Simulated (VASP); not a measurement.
Runs of VASP 6.6.1 on Si2Mo. The structure is that of space group I4/mmm (No. 139), or close to it. The cells are those of the table. 

```tsv
task	cell	gap on the mesh (eV)	pressure (GPa)	largest force (eV/Å)
electric field gradients	a = 4.520 Å, angles 138.7, 138.7, 59.9°, 3 atoms	none	-0.2	0.31
single point	a = 4.547, b = 4.547, c = 4.579 Å, angles 138.9, 138.9, 60.3°, 3 atoms	none	(a)	0.32
single point	a = 4.513 Å, angles 139.3, 139.3, 58.9°, 3 atoms	none	(b)	0.26
electric field gradients	a = 4.530, b = 4.530, c = 4.513 Å, angles 138.6, 138.6, 59.6°, 3 atoms	none	-2.3	0.32
single point	a = 4.530, b = 4.530, c = 4.513 Å, angles 138.6, 138.6, 59.6°, 3 atoms	none	-2.3	0.32
single point	a = 4.501 Å, angles 138.4, 138.4, 60.4°, 3 atoms	none	0.0	0.31
electric field gradients	a = 4.443 Å, angles 138.7, 138.7, 59.9°, 3 atoms	none	12.7	0.23
```

Alike in all rows: level PBEsol; potentials or basis VASP PAW PBE potentials, release 64 (Si, Mo_sv); no spin polarisation; k mesh 12 × 12 × 16; cutoff (eV) 520; smearing fermi-dirac 0.03 eV.

Task: Estimate the missing entries.

Result: (a) -2.1; (b) 6.6.

Caveats: the PAW data sets were made with another functional, which shifts forces and pressure a little; the stress differs along the axes, from 1 to 9 GPa (at least some runs); the cell stands under pressure (at least some runs).

A k mesh can miss the band edges, and the runs leave out spin-orbit coupling on Mo.

A gap of «none» marks levels without a gap at the run's occupations.

Time and hardware: 7 timed runs behind this (inputs of 3 atoms) took 7.8 to 37 min of wall time each (median 29 min), on one MPI rank of various AMD EPYC and Intel Xeon processors. Launch command: `mpirun -np 1 vasp_std > vasp.out`. The hosts were shared with other jobs, which can slow a run.
